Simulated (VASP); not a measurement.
# SiC (P6_3mc) in VASP: further runs

The runs below take SiC through elastic constants, with PBEsol.

Everything below comes from runs of VASP 6.6.1. Logs are shortened: lines on timing, memory, paths and dates and some standing lists are left out, and cuts for length are marked.

**1. The cell of the first run**

It takes space group P6_3mc (No. 186, hexagonal). The conventional cell has a = 3.016 Å, b = 3.016 Å, c = 4.946 Å, α = 90.00°, β = 90.00°, γ = 120.00°. Si (site symmetry 3m) has 4 C at 1.85 to 1.86 Å within 2.5 Å. C (site symmetry 3m) has 4 Si at 1.85 to 1.86 Å within 2.5 Å.

**2. Elastic constants, PBEsol**

INCAR

```
SYSTEM = SiC
PREC = Accurate
ENCUT = 600
EDIFF = 1E-8
ISMEAR = 0
SIGMA = 0.01
LREAL = .False.
LASPH = .True.
NELM = 80
ALGO = Normal
ISIF = 3
LWAVE = .False.
LCHARG = .False.
GGA = PS
IBRION = 6
NFREE = 2
POTIM = 0.015
NSW = 1
```

KPOINTS

```
Automatic mesh
0
Gamma
  8 8 6
  0 0 0
```

POSCAR

```
SiC
1.0
    3.0155943763      0.0000000000      0.0000000000
   -1.5077971882      2.6115813374      0.0000000000
    0.0000000000      0.0000000000      4.9457774572
Si C
2 2
Direct
    0.3333333333      0.6666666667      0.0046040305
    0.6666666667      0.3333333333      0.5046040305
    0.3333333333      0.6666666667      0.3803959695
    0.6666666667      0.3333333333      0.8803959695
```

Potentials or basis: VASP PAW PBE potentials, release 64 (Si, C).

Command:

```sh
$ cat potpaw_PBE.64/Si/POTCAR potpaw_PBE.64/C/POTCAR > POTCAR
$ mpirun -np 1 vasp_std > vasp.out
```

OUTCAR:

```text
SYSTEM = SiC
   PREC = Accurate
   ENCUT = 600
   EDIFF = 1E-8
   ISMEAR = 0
   LREAL = .False.
   LASPH = .True.
   NELM = 80
   ISIF = 3
   GGA = PS
   IBRION = 6
   NFREE = 2
   POTIM = 0.015
   NSW = 1

 ion  position               nearest neighbor table
   1  0.333  0.667  0.005-   4 1.85   4 1.85   4 1.85   3 1.86   2 3.02   2 3.02   2 3.02   2 3.02
                             2 3.02   2 3.02
   2  0.667  0.333  0.505-   3 1.85   3 1.85   3 1.85   4 1.86   1 3.02   1 3.02   1 3.02   1 3.02
                             1 3.02   1 3.02
   3  0.333  0.667  0.380-   2 1.85   2 1.85   2 1.85   1 1.86
   4  0.667  0.333  0.880-   1 1.85   1 1.85   1 1.85   2 1.86

  LATTYP: Found a hexagonal cell.
 ALAT       =     3.0155943763
 C/A-ratio  =     1.6400672107

  Lattice vectors:

 A1 = (   3.0155943763,   0.0000000000,   0.0000000000)
 A2 = (  -1.5077971882,   2.6115813374,   0.0000000000)
 A3 = (   0.0000000000,   0.0000000000,   4.9457774572)

Analysis of symmetry for initial positions (statically):
=====================================================================
 Subroutine PRICEL returns:
 Original cell was already a primitive cell.

 Routine SETGRP: Setting up the symmetry group for a
 hexagonal supercell.

 Subroutine GETGRP returns: Found 12 space group operations
 (whereof  6 operations were pure point group operations)
 out of a pool of 24 trial point group operations.

The static configuration has the point symmetry C_3v.
 The point group associated with its full space group is C_6v.

Analysis of symmetry for dynamics (positions and initial velocities):
=====================================================================
 Subroutine PRICEL returns:
 Original cell was already a primitive cell.

 Routine SETGRP: Setting up the symmetry group for a
 hexagonal supercell.

 Subroutine GETGRP returns: Found 12 space group operations
 (whereof  6 operations were pure point group operations)
 out of a pool of 24 trial point group operations.

The dynamic configuration has the point symmetry C_3v.
 The point group associated with its full space group is C_6v.

 Subroutine INISYM returns: Found 12 space group operations
 (whereof  6 operations are pure point group operations),
 and found     1 'primitive' translations

----------------------------------------------------------------------------------------

                                     Primitive cell

  volume of cell :      38.9503

  direct lattice vectors                    reciprocal lattice vectors
     3.015594376  0.000000000  0.000000000     0.331609585  0.191454883  0.000000000
    -1.507797188  2.611581337  0.000000000     0.000000000  0.382909766  0.000000000
     0.000000000  0.000000000  4.945777457     0.000000000  0.000000000  0.202192680

  length of vectors
     3.015594376  3.015594376  4.945777457     0.382909766  0.382909766  0.202192680

  position of ions in fractional coordinates (direct lattice)
     0.333333333  0.666666667  0.004604030
     0.666666667  0.333333333  0.504604030
     0.333333333  0.666666667  0.380395970
     0.666666667  0.333333333  0.880395970

  ion indices of the primitive-cell ions
   primitive index   ion index
                 1           1
                 2           2
                 3           3
                 4           4

[... 128 lines left out ...]
  Total        3.7088873      3.7088873      3.7112534     -0.0000000      0.0000000      0.0000000
  in kB      152.5608720    152.5608720    152.6581990     -0.0000000      0.0000000      0.0000000
  external PRESSURE =     152.5933143 kB  Pullay stress =       0.0000000 kB
[... 95 lines left out ...]
  FREE ENERGIE OF THE ION-ELECTRON SYSTEM (eV)
  ---------------------------------------------------
  free  energy   TOTEN  =       -31.6354880820 eV

  energy  without entropy=      -31.6354880820  energy(sigma->0) =      -31.63548808

[... ionic steps 4 to 18 ...]

--------------------------------------- Ionic step       19  -------------------------------------------

 number of electron      15.9999998 magnetization

------------------------ aborting loop because EDIFF is reached ----------------------------------------
[... 71 lines left out ...]
--------------------------------------- Ionic step       21  -------------------------------------------

 number of electron      15.9999998 magnetization

 Free energy of the ion-electron system (eV)
  ---------------------------------------------------
  ext. energy  EPLUGINS =         0.00000000
  ---------------------------------------------------
  free energy    TOTEN  =       -31.70653708 eV

  energy without entropy =      -31.70653708  energy(sigma->0) =      -31.70653708

 E-fermi :   8.9814     XC(G=0): -11.7598

 val. band max:        8.9257643584   @ k =   0.0000   0.0000   0.0000
 cond. band min:      11.1546744127   @ k =   0.3750   0.2500   0.0000
 fundamental gap:      2.2289100543
 Fermi energy:         8.9814198466

 k-point     1 :       0.0000    0.0000    0.0000
  band No.  band energies     occupation
      1      -7.1732      2.00000
      2      -3.3222      2.00000
      3      -0.2351      2.00000
      4       7.5672      2.00000
      5       7.5672      2.00000
      6       8.7489      2.00000
      7       8.9258      2.00000
      8       8.9258      2.00000
      9      14.1507      0.00000
     10      15.6904      0.00000
     11      15.8602      0.00000
     12      15.8602      0.00000
[... 331 lines left out ...]
 k-point    24 :       0.3750   -0.0000    0.3333
  band No.  band energies     occupation
      1      -4.2245      2.00000
      2      -2.8209      2.00000
      3       1.0742      2.00000
      4       2.4000      2.00000
      5       4.6872      2.00000
      6       6.0921      2.00000
      7       7.0382      2.00000
      8       7.1577      2.00000
      9      12.0622      0.00000
     10      12.8972      0.00000
     11      14.8578      0.00000
     12      16.4760      0.00000

 [... further k-points ...]

------------------------ aborting loop because EDIFF is reached ----------------------------------------

  FORCE on cell =-STRESS in cart. coord.  units (eV):
  Direction    XX          YY          ZZ          XY          YZ          ZX
  --------------------------------------------------------------------------------------
  -------------------------------------------------------------------------------------
  Total        3.6015842      3.6015842      3.9341325     -0.0000000      0.0000000     -0.0000000
  in kB      148.1470823    148.1470823    161.8260786     -0.0000000      0.0000000     -0.0000000
  external PRESSURE =     152.7067478 kB  Pullay stress =       0.0000000 kB
[... 19 lines left out ...]
  FREE ENERGIE OF THE ION-ELECTRON SYSTEM (eV)
  ---------------------------------------------------
  free  energy   TOTEN  =       -31.7065370839 eV

  energy  without entropy=      -31.7065370839  energy(sigma->0) =      -31.70653708

 INTERNAL STRAIN TENSORS FROM STRAINED CELLS
 ============================================

 INTERNAL STRAIN TENSOR FOR ION    1 for displacements in x,y,z  (eV/Angst):
          X           Y           Z          XY          YZ          ZX
  --------------------------------------------------------------------------------
  x     0.00000    -0.00000    -0.00000   -11.06568     0.00000    -7.99811
  y   -11.09144    11.11707     0.00000    -0.00004    -7.99032    -0.00001
  z    -7.26915    -7.27425    14.18513     0.00022    -0.00487    -0.00002

 INTERNAL STRAIN TENSORS FROM DISPLACED ATOMS
 ============================================

 INTERNAL STRAIN TENSOR FOR ION    1 for displacements in x,y,z  (eV/Angst):
          X           Y           Z          XY          YZ          ZX
  --------------------------------------------------------------------------------
  x     0.00000    -0.00000     0.00000   -11.07218     0.00000    -7.99943
  y   -11.07218    11.07218     0.00000    -0.00000    -7.99943     0.00000
  z    -7.24843    -7.24843    14.11910     0.00000     0.00000     0.00000

 INTERNAL STRAIN TENSOR FOR ION    4 for displacements in x,y,z  (eV/Angst):
          X           Y           Z          XY          YZ          ZX
  --------------------------------------------------------------------------------
  x    -0.00000     0.00000     0.00000    12.82636    -0.00000     7.99901
  y    12.82636   -12.82636     0.00000     0.00000     7.99901    -0.00000
  z     7.25087     7.25087   -14.11885    -0.00000     0.00000     0.00000

 Eigenvectors and eigenvalues of the dynamical matrix
 ----------------------------------------------------

   1 f  =   26.597450 THz   167.116710 2PiTHz  887.195449 cm-1   109.998167 meV
             X         Y         Z           dx          dy          dz
     -0.000000  1.741054  0.022771     0.000000   -0.000000    0.050253
      1.507797  0.870527  2.495659     0.000000   -0.000000   -0.050253
     -0.000000  1.741054  1.881354    -0.000000    0.000000   -0.705319
      1.507797  0.870527  4.354243    -0.000000    0.000000    0.705319
[... 71 lines left out ...]
  12 f/i=    0.001653 THz     0.010387 2PiTHz    0.055144 cm-1     0.006837 meV
             X         Y         Z           dx          dy          dz
     -0.000000  1.741054  0.022771     0.000000    0.000000    0.591769
      1.507797  0.870527  2.495659     0.000000    0.000000    0.591769
     -0.000000  1.741054  1.881354     0.000000    0.000000    0.387052
      1.507797  0.870527  4.354243     0.000000    0.000000    0.387052

--------------------------------------------------------------------------------------------------------

 ELASTIC MODULI CONTR FROM IONIC RELAXATION (kBar)
 Direction    XX          YY          ZZ          XY          YZ          ZX
 --------------------------------------------------------------------------------
 XX        -816.9703    397.0834    408.8731      0.0000      0.0000      0.0000
 YY         397.0834   -816.9703    408.8731      0.0000      0.0000     -0.0000
 ZZ         408.8731    408.8731   -796.2964     -0.0000     -0.0000      0.0000
 XY           0.0000      0.0000     -0.0000   -607.0268     -0.0000     -0.0000
 YZ          -0.0000     -0.0000     -0.0000     -0.0000   -237.2959      0.0000
 ZX           0.0000     -0.0000      0.0000      0.0000      0.0000   -237.2959
 --------------------------------------------------------------------------------

 TOTAL ELASTIC MODULI (kBar)
 Direction    XX          YY          ZZ          XY          YZ          ZX
 --------------------------------------------------------------------------------
 XX        5621.0616   1494.0445    842.8318     -0.0000      0.0000      0.0000
 YY        1494.0445   5621.0616    842.8318     -0.0000      0.0000     -0.0000
 ZZ         842.8318    842.8318   6119.1244     -0.0000     -0.0000      0.0000
 XY          -0.0000     -0.0000     -0.0000   2063.5086     -0.0000     -0.0000
 YZ          -0.0000     -0.0000     -0.0000     -0.0000   1535.4500     -0.0000
 ZX           0.0000     -0.0000      0.0000      0.0000     -0.0000   1535.4500
 --------------------------------------------------------------------------------
```

It took 4 min on 1 thread of Intel Xeon 6975P-C (Granite Rapids), shared host; peak memory 0.33 GiB.

Results:

```yaml
Voigt_bulk_modulus: 279 GPa
Highest_phonon_frequency_at_Γ_LO-TO_splitting_left_out: 887 cm⁻¹
```

Phonon frequencies in cm⁻¹ (negative: imaginary):
| q point | frequencies |
| --- | --- |
| (0.000, 0.000, 0.000) | 0 0 0 250 250 622 816 821 821 847 847 887 |

Elastic tensor in Voigt notation (GPa, in the Cartesian axes of the cell as first typed):
```
577 165 100   0   0   0
165 577 100   0   0   0
100 100 627   0   0   0
  0   0   0 154   0   0
  0   0   0   0 154   0
  0   0   0   0   0 206
```

Clamped-ion elastic tensor (GPa):
```
659 125  59   0   0   0
125 659  59   0   0   0
 59  59 707   0   0   0
  0   0   0 177   0   0
  0   0   0   0 177   0
  0   0   0   0   0 267
```

Pressure term: the cell is under a pressure of 15.3 GPa, the mean of the first three numbers on OUTCAR's first "in kB" line. By convention, VASP's IBRION = 6 tables give the curvature of the energy in logarithmic strain, while the moduli and stability follow from the slopes of stress against strain. In a stressed cell the two differ by the pressure in the nine constants of the upper-left block (C11, C12, …, C33). So 15.3 GPa was added to those nine, and the others, such as C44, are unchanged. That makes C11 577 GPa in place of 562, and the Voigt bulk modulus 279 GPa in place of 264. The table in the OUTCAR excerpt is as VASP printed it.

Caveat: the cell is under stress, which shifts elastic constants; the PAW data sets were made with another functional, which shifts forces and pressure a little.

**3. Elastic constants, PBEsol**

This run uses another cell than the first one, of 9.92 Å³/atom.

INCAR

```
PREC = Accurate ; ENCUT = 600
EDIFF = 1E-8 ; ISMEAR = 0
SIGMA = 0.01 ; LREAL = F
LASPH = T ; NELM = 60
ALGO = Normal ; ISIF = 3
LWAVE = F ; LCHARG = F
GGA = PS ; NBANDS = 16
IBRION = 6 ; NFREE = 2
POTIM = 0.015 ; NSW = 1
```

KPOINTS

```
regular mesh
0
Gamma
  8 8 6
```

POSCAR

```
SiC
1.0
    3.0341541604      0.0000000000      0.0000000000
   -1.5170770802      2.6276545819      0.0000000000
    0.0000000000      0.0000000000      4.9769980208
Si C
2 2
Direct
    0.3333333333      0.6666666667      0.0045992656
    0.6666666667      0.3333333333      0.5045992656
    0.3333333333      0.6666666667      0.3804007344
    0.6666666667      0.3333333333      0.8804007344
```

Potentials or basis: VASP PAW PBE potentials, release 64 (Si, C).

Command:

```sh
$ cat potpaw_PBE.64/Si/POTCAR potpaw_PBE.64/C/POTCAR > POTCAR
$ mpirun -np 1 vasp_std > vasp.out
```

It took 5.5 min on 1 thread of Intel Xeon 6975P-C (Granite Rapids), shared host; peak memory 0.35 GiB.

Results (log left out):

- Voigt bulk modulus: 261 GPa
- Highest phonon frequency at Γ, LO-TO splitting left out: 868 cm⁻¹

Phonon frequencies in cm⁻¹ (negative: imaginary):
```tsv
q point	frequencies
(0.000, 0.000, 0.000)	0 0 0 251 251 612 799 801 801 829 829 868
```

Elastic tensor in Voigt notation (GPa, in the Cartesian axes of the cell as first typed):
```
554 147  85   0   0   0
147 554  85   0   0   0
 85  85 602   0   0   0
  0   0   0 153   0   0
  0   0   0   0 153   0
  0   0   0   0   0 204
```

Clamped-ion elastic tensor (GPa):
```
625 112  51   0   0   0
112 625  51   0   0   0
 51  51 669   0   0   0
  0   0   0 173   0   0
  0   0   0   0 173   0
  0   0   0   0   0 257
```

Pressure term: here the cell is under a pressure of 10.2 GPa, so 10.2 GPa was added to the nine constants of the upper-left block (C11, C12, …, C33). That makes C11 554 GPa in place of 544, and the Voigt bulk modulus 261 GPa in place of 250.

Caveat: the cell is under stress, which shifts elastic constants; the PAW data sets were made with another functional, which shifts forces and pressure a little.

**4. Elastic constants, PBEsol**

This run uses another cell than the first one, of 10.29 Å³/atom.

INCAR

```
SYSTEM = SiC
ALGO     = Normal         ! electronic algorithm
EDIFF    = 1E-8           ! SCF threshold, eV
ENCUT    = 600            ! plane-wave cutoff, eV
GGA      = PS             ! functional
IBRION   = 6              ! ionic algorithm
ISIF     = 3              ! what is computed and relaxed
ISMEAR   = 0              ! smearing method
LASPH    = .True.         ! aspherical terms in the spheres
LCHARG   = .False.        ! write CHGCAR
LREAL    = .False.        ! projectors in reciprocal space
LWAVE    = .False.        ! write WAVECAR
NELM     = 80             ! most SCF steps
NFREE    = 2            
NSW      = 1              ! ionic steps
POTIM    = 0.015          ! step
PREC     = Accurate       ! precision mode
SIGMA    = 0.01           ! smearing width, eV
```

KPOINTS

```
k-points
0
Gamma
  8 8 6
  0 0 0
```

POSCAR

```
SiC
1.0
    3.0714579998      0.0000000000      0.0000000000
   -1.5357289999      2.6599606544      0.0000000000
    0.0000000000      0.0000000000      5.0401623765
Si C
2 2
Direct
    0.3333333333      0.6666666667      0.0045890103
    0.6666666667      0.3333333333      0.5045890103
    0.3333333333      0.6666666667      0.3804109897
    0.6666666667      0.3333333333      0.8804109897
```

Command:

```sh
$ cat potpaw_PBE.64/Si/POTCAR potpaw_PBE.64/C/POTCAR > POTCAR
$ mpirun -np 1 vasp_std > vasp.out
```

Run time: 6.6 min. Hardware: 1 thread of Intel Xeon 6975P-C (Granite Rapids), shared host; peak memory 0.34 GiB.

The run converged. Its results:

```
Voigt bulk modulus                                      : 227 GPa
Highest phonon frequency at Γ, LO-TO splitting left out : 831 cm⁻¹
```

Phonon frequencies in cm⁻¹ (negative: imaginary):
```tsv
q point	frequencies
(0.000, 0.000, 0.000)	0 0 0 253 253 593 763 763 766 795 795 831
```

Elastic tensor in Voigt notation (GPa, in the Cartesian axes of the cell as first typed):
```
510 115  59   0   0   0
115 510  59   0   0   0
 59  59 552   0   0   0
  0   0   0 150   0   0
  0   0   0   0 150   0
  0   0   0   0   0 197
```

Clamped-ion elastic tensor (GPa):
```
562  88  36   0   0   0
 88 562  36   0   0   0
 36  36 598   0   0   0
  0   0   0 165   0   0
  0   0   0   0 165   0
  0   0   0   0   0 237
```

Pressure term: here the cell is under a pressure of 1.2 GPa, so 1.2 GPa was added to the nine constants of the upper-left block (C11, C12, …, C33). That makes C11 510 GPa in place of 508, and the Voigt bulk modulus 227 GPa in place of 225.

Caveat: the cell is under stress, which shifts elastic constants; the PAW data sets were made with another functional, which shifts forces and pressure a little.

**5. Elastic constants, PBEsol**

This run uses another cell than the first one, of 10.34 Å³/atom.

INCAR

```
ALGO     = Normal         # electronic algorithm
EDIFF    = 1E-8           # SCF threshold, eV
ENCUT    = 600            # plane-wave cutoff, eV
GGA      = PS             # functional
IBRION   = 6              # ionic algorithm
ISIF     = 3              # what is computed and relaxed
ISMEAR   = 0              # smearing method
LASPH    = T              # aspherical terms in the spheres
LCHARG   = F              # write CHGCAR
LREAL    = F              # projectors in reciprocal space
LWAVE    = F              # write WAVECAR
NBANDS   = 16             # bands
NELM     = 60             # most SCF steps
NFREE    = 2            
NSW      = 1              # ionic steps
POTIM    = 0.015          # step
PREC     = Accurate       # precision mode
SIGMA    = 0.01           # smearing width, eV
```

KPOINTS

```
k-points
0
Gamma
  8 8 6
```

POSCAR

```
SiC
1.0
    3.0757704001      0.0000000000      0.0000000000
   -1.5378852001      2.6636953027      0.0000000000
    0.0000000000      0.0000000000      5.0475326534
Si C
2 2
Direct
    0.3333333333      0.6666666667      0.0045934394
    0.6666666667      0.3333333333      0.5045934394
    0.3333333333      0.6666666667      0.3804065606
    0.6666666667      0.3333333333      0.8804065606
```

Command:

```sh
$ cat potpaw_PBE.64/Si/POTCAR potpaw_PBE.64/C/POTCAR > POTCAR
$ mpirun -np 1 vasp_std > vasp.out
```

Run time: 9.6 min. Hardware: 1 thread of Intel Xeon 6975P-C (Granite Rapids), shared host; peak memory 0.37 GiB.

It converged, with:

* Voigt bulk modulus: 223 GPa
* Highest phonon frequency at Γ, LO-TO splitting left out: 827 cm⁻¹

Phonon frequencies in cm⁻¹ (negative: imaginary):
```tsv
q point	frequencies
(0.000, 0.000, 0.000)	0 0 0 253 253 591 759 759 762 791 791 827
```

Elastic tensor in Voigt notation (GPa, in the Cartesian axes of the cell as first typed):
```
505 111  57   0   0   0
111 505  57   0   0   0
 57  57 547   0   0   0
  0   0   0 150   0   0
  0   0   0   0 150   0
  0   0   0   0   0 197
```

Clamped-ion elastic tensor (GPa):
```
555  85  34   0   0   0
 85 555  34   0   0   0
 34  34 590   0   0   0
  0   0   0 164   0   0
  0   0   0   0 164   0
  0   0   0   0   0 235
```

Pressure term: here the cell is under a pressure of 0.26 GPa, so 0.26 GPa was added to the nine constants of the upper-left block (C11, C12, …, C33). That makes C11 505 GPa in place of 504.

Caveat: the PAW data sets were made with another functional, which shifts forces and pressure a little.
